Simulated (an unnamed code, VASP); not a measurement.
GaAs, level by level in two programs

```xyz
2
Lattice="0.0000 2.8823 2.8823 2.8823 0.0000 2.8823 2.8823 2.8823 0.0000" Properties=species:S:1:pos:R:3 pbc="T T T"
As    4.3234    4.3234    4.3234
Ga    0.0000    0.0000    0.0000
```

Single points on this cell with VASP 6.6.1 and the unnamed code. Each row is one pair of runs. Alike in all rows: spin: off; smearing: fermi-dirac, width 0.05 eV; VASP's potentials, cutoff: VASP PAW PBE potentials, release 64 (As, Ga_d), 520 eV; the unnamed code's potentials, cutoff: unnamed-code PAW, 420 eV.

```tsv
level	k mesh	gap on the k mesh at the Fermi level (eV), VASP	gap on the k mesh at the Fermi level (eV), the unnamed code	least direct gap on the mesh (eV), VASP	least direct gap on the mesh (eV), the unnamed code	pressure (GPa), VASP	pressure (GPa), the unnamed code
RPBE+D3(BJ)	8 × 8 × 8	0.21	0.21	0.21	0.21	-8.3	-8.5
revPBE+D4	8 × 8 × 8	0.18	0.18	0.18	0.18	-4.0	-4.1
PBEsol-based screened hybrid	4 × 4 × 4	?	0.88	?	0.88	?	-4.5
```

Problem. Fill in what VASP gave in row 3.

Solution. gap on the k mesh at the Fermi level (eV): 0.88; least direct gap on the mesh (eV): 0.88; pressure (GPa): -4.7.

VASP's potentials hold 18 valence electrons a cell and the unnamed code's 28, so a difference there can come from the potentials and not from the codes.

The k mesh is coarse in some rows, so the values compare programs but aren't converged.

Wall times: revPBE+D4 single point in the unnamed code, 1.4 s on 2 threads. Between them, the runs used 1 to 2 threads of various AMD EPYC, Arm Neoverse and Intel Xeon processors. Each time covers all that its run computed. The hosts were shared, and the unnamed code was a development build.
